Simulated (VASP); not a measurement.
# BAs (F-43m) in VASP: single point with r2SCAN

Aim: the single point of BAs with r2SCAN.

Program: VASP 6.6.1. These are calculated values, not measurements. Logs are shortened: lines on timing, memory, paths and dates and some standing lists are left out, and cuts for length are marked.

### Step 1. The cell of the first run

It takes space group F-43m (No. 216, cubic). The conventional cell has a = 4.525 Å, b = 4.525 Å, c = 4.525 Å, α = 90.00°, β = 90.00°, γ = 90.00°. B (site symmetry -43m) has 4 As at 1.96 Å within 2.6 Å. As (site symmetry -43m) has 4 B at 1.96 Å within 2.6 Å.

### Step 2. Single point, r2SCAN (11.58 Å³/atom)

Contents of POSCAR:

```
BAs
1.0
    0.0000000000      2.2625501845      2.2625501845
    2.2625501845      0.0000000000      2.2625501845
    2.2625501845      2.2625501845      0.0000000000
B As
1 1
Direct
    0.0000000000      0.0000000000      0.0000000000
    0.2500000000      0.2500000000      0.2500000000
```

Contents of INCAR.step1:

```
  PREC = Accurate
  ENCUT = 550
  ISMEAR = -1
  SIGMA = 0.05
  LREAL = False
  LASPH = True
  NELM = 120
  NBANDS = 11
  GGA = PE
  ALGO = Normal
  EDIFF = 1E-5
  LWAVE = True
  LCHARG = False
  GGA_COMPAT = False
```

Contents of INCAR.step2:

```
  PREC = Accurate
  ENCUT = 550
  EDIFF = 1E-6
  ISMEAR = -1
  SIGMA = 0.05
  LREAL = False
  LASPH = True
  NELM = 120
  ALGO = Normal
  ISIF = 2
  LWAVE = False
  LCHARG = False
  METAGGA = R2SCAN
  LMIXTAU = True
  NBANDS = 11
  ISTART = 1
  GGA_COMPAT = False
```

Contents of KPOINTS:

```
regular mesh
0
Gamma
  13 13 13
```

Potentials or basis: VASP PAW PBE potentials, release 64 (B, As).

Run with:

```sh
$ cat potpaw_PBE.64/B/POTCAR potpaw_PBE.64/As/POTCAR > POTCAR
$ cp INCAR.step1 INCAR
$ mpirun -np 1 vasp_std > vasp.out
$ cp INCAR.step2 INCAR
$ mpirun -np 1 vasp_std > vasp.out
```

OUTCAR:

```text
PREC = Accurate
   ENCUT = 550
   EDIFF = 1E-6
   ISMEAR = -1
   LREAL = False
   LASPH = True
   NELM = 120
   ISIF = 2
   METAGGA = R2SCAN
   ISTART = 1

 ion  position               nearest neighbor table
   1  0.000  0.000  0.000-   2 1.96   2 1.96   2 1.96   2 1.96
   2  0.250  0.250  0.250-   1 1.96   1 1.96   1 1.96   1 1.96

  LATTYP: Found a face centered cubic cell.
 ALAT       =     4.5251003690

  Lattice vectors:

 A1 = (   0.0000000000,   2.2625501845,   2.2625501845)
 A2 = (   2.2625501845,   0.0000000000,   2.2625501845)
 A3 = (   2.2625501845,   2.2625501845,   0.0000000000)

Analysis of symmetry for initial positions (statically):
=====================================================================
 Subroutine PRICEL returns:
 Original cell was already a primitive cell.

 Routine SETGRP: Setting up the symmetry group for a
 face centered cubic supercell.

 Subroutine GETGRP returns: Found 24 space group operations
 (whereof 24 operations were pure point group operations)
 out of a pool of 48 trial point group operations.

The static configuration has the point symmetry T_d .

Analysis of symmetry for dynamics (positions and initial velocities):
=====================================================================
 Subroutine PRICEL returns:
 Original cell was already a primitive cell.

 Routine SETGRP: Setting up the symmetry group for a
 face centered cubic supercell.

 Subroutine GETGRP returns: Found 24 space group operations
 (whereof 24 operations were pure point group operations)
 out of a pool of 48 trial point group operations.

The dynamic configuration has the point symmetry T_d .

 Subroutine INISYM returns: Found 24 space group operations
 (whereof 24 operations are pure point group operations),
 and found     1 'primitive' translations

----------------------------------------------------------------------------------------

                                     Primitive cell

  volume of cell :      23.1646

  direct lattice vectors                    reciprocal lattice vectors
     0.000000000  2.262550184  2.262550184    -0.220989573  0.220989573  0.220989573
     2.262550184  0.000000000  2.262550184     0.220989573 -0.220989573  0.220989573
     2.262550184  2.262550184  0.000000000     0.220989573  0.220989573 -0.220989573

[... 79 lines left out ...]
   LSORBIT =      F    spin-orbit coupling
   LASPH  =      T    aspherical Exc in radial PAW
   ENCUT  =  550.0 eV  40.42 Ry    6.36 a.u.   6.12  6.12  6.12*2*pi/ulx,y,z
   NELM   =    120;   NELMIN=  2; NELMDL=  0     # of ELM steps
   EDIFF  = 0.1E-05   stopping-criterion for ELM
   LREAL  =      F    real-space projection
[... 7 lines left out ...]
   TEBEG  =    0.0;   TEEND  =   0.0 temperature during run
   PSTRESS=    0.0 pullay stress
   NELECT =       8.0000    total number of electrons
   NUPDOWN=      -1.0000    fix difference up-down
   EMIN   =  10.00;   EMAX   =-10.00  energy-range for DOS
   EFERMI =   0.00;   METHOD = LEGACY
   ISMEAR =    -1;   SIGMA  =   0.05  broadening in eV -4-tet -1-fermi 0-gaus
   EFERMI_NEDOS =   21; number of points for ismear=-14 and -15
   IALGO  =     38    algorithm
   IMIX   =      4    mixing-type and parameters
     AMIX     =   0.40;   BMIX     =  1.00
     AMIX_MAG =   1.60;   BMIX_MAG =  1.00
  volume/ion in A,a.u.               =      11.58        78.16
  Fermi-wavevector in a.u.,A,eV,Ry     =   1.148585  2.170512 17.949463  1.319248
  Thomas-Fermi vector in A             =   2.285260
   LORBIT       =      0    0 simple, 1 ext, 2 COOP (PROOUT), +10 PAW based schemes
   METAGGA = R2SCAN    functional components
   LHFCALC =     F    Hartree Fock is set to
   AEXX    =    0.0000 exact exchange contribution
   IVDW    =     0    specifies the selected vdW correction
   LEPSILON=     F    determine dielectric tensor
   LRPA    =     F    only Hartree local field effects (RPA)
 non-spin polarized calculation
  energy-cutoff  :      550.00
  volume of cell :       23.16
 maximum number of plane-waves:       690
   NGX = 13   NGY = 13   NGZ = 13

 number of electron       8.0000000 magnetization

 Free energy of the ion-electron system (eV)
  ---------------------------------------------------
  ext. energy  EPLUGINS =         0.00000000
  ---------------------------------------------------
  free energy    TOTEN  =       -21.86739558 eV

  energy without entropy =      -21.86739554  energy(sigma->0) =      -21.86739556

 E-fermi :   8.5451     XC(G=0): -11.8875

 val. band max:        7.9697038458   @ k =   0.0000   0.0000   0.0000
 cond. band min:       9.1620701056   @ k =   0.3846   0.3846   0.0000
 fundamental gap:      1.1923662598
 Fermi energy:         8.5450872380

 k-point     1 :       0.0000    0.0000    0.0000
  band No.  band energies     occupation
      1      -9.8461      2.00000
      2       7.9697      1.99998
      3       7.9697      1.99998
      4       7.9697      1.99998
      5      11.6259      0.00000
      6      11.6259      0.00000
      7      11.6259      0.00000
      8      15.3646      0.00000
      9      19.3488      0.00000
     10      22.0857      0.00000
     11      22.0857      0.00000
[... 309 lines left out ...]
 k-point    24 :       0.4615    0.1538    0.0000
  band No.  band energies     occupation
      1      -6.4160      2.00000
      2      -1.3501      2.00000
      3       4.0734      2.00000
      4       4.7918      2.00000
      5      11.4955      0.00000
      6      14.5960      0.00000
      7      15.1098      0.00000
      8      17.1604      0.00000
      9      21.3118      0.00000
     10      24.3518      0.00000
     11      25.1631      0.00000

 [... further k-points ...]

------------------------ aborting loop because EDIFF is reached ----------------------------------------

  FORCE on cell =-STRESS in cart. coord.  units (eV):
  Direction    XX          YY          ZZ          XY          YZ          ZX
  --------------------------------------------------------------------------------------
  -------------------------------------------------------------------------------------
  Total        4.8718182      4.8718182      4.8718182     -0.0000000     -0.0000000     -0.0000000
  in kB      336.9589478    336.9589478    336.9589478     -0.0000000     -0.0000000     -0.0000000
  external PRESSURE =     336.9589478 kB  Pullay stress =       0.0000000 kB

 VOLUME and BASIS-vectors are now :
 -----------------------------------------------------------------------------
  energy-cutoff  :      550.00
  volume of cell :       23.16
      direct lattice vectors                 reciprocal lattice vectors
     0.000000000  2.262550184  2.262550184    -0.220989573  0.220989573  0.220989573
     2.262550184  0.000000000  2.262550184     0.220989573 -0.220989573  0.220989573
     2.262550184  2.262550184  0.000000000     0.220989573  0.220989573 -0.220989573

 POSITION                                       TOTAL-FORCE (eV/Angst)
 -----------------------------------------------------------------------------------
      0.00000      0.00000      0.00000         0.000000      0.000000      0.000000
      1.13128      1.13128      1.13128        -0.000000     -0.000000     -0.000000
 -----------------------------------------------------------------------------------
    total drift:                                0.000000      0.000000      0.000000

  FREE ENERGIE OF THE ION-ELECTRON SYSTEM (eV)
  ---------------------------------------------------
  free  energy   TOTEN  =       -21.8673955842 eV

  energy  without entropy=      -21.8673955436  energy(sigma->0) =      -21.86739556
```

OUTCAR.step1:

```text
PREC = Accurate
   ENCUT = 550
   ISMEAR = -1
   LREAL = False
   LASPH = True
[... 556 lines left out ...]
      0.00000      0.00000      0.00000        -0.000000      0.000000      0.000000
      1.13128      1.13128      1.13128         0.000000     -0.000000     -0.000000
 -----------------------------------------------------------------------------------
    total drift:                                0.000000      0.000000      0.000000

  FREE ENERGIE OF THE ION-ELECTRON SYSTEM (eV)
  ---------------------------------------------------
  free  energy   TOTEN  =       -10.9531989846 eV

  energy  without entropy=      -10.9531987557  energy(sigma->0) =      -10.95319887
```

Wall time 33 s (1 thread of Intel Xeon 8481C, shared host); peak memory 0.16 GiB.

Results:

```yaml
Free_energy: -21.8674 eV
Pressure: 33.7 GPa
Band_gap_on_the_k_mesh: 1.19 eV (least direct gap 3.66 eV)
```

Caveat: the cell stands under pressure; the PAW data sets were made with another functional, which shifts forces and pressure a little; an odd mesh through Γ misses points on the zone boundary, where band edges can lie.
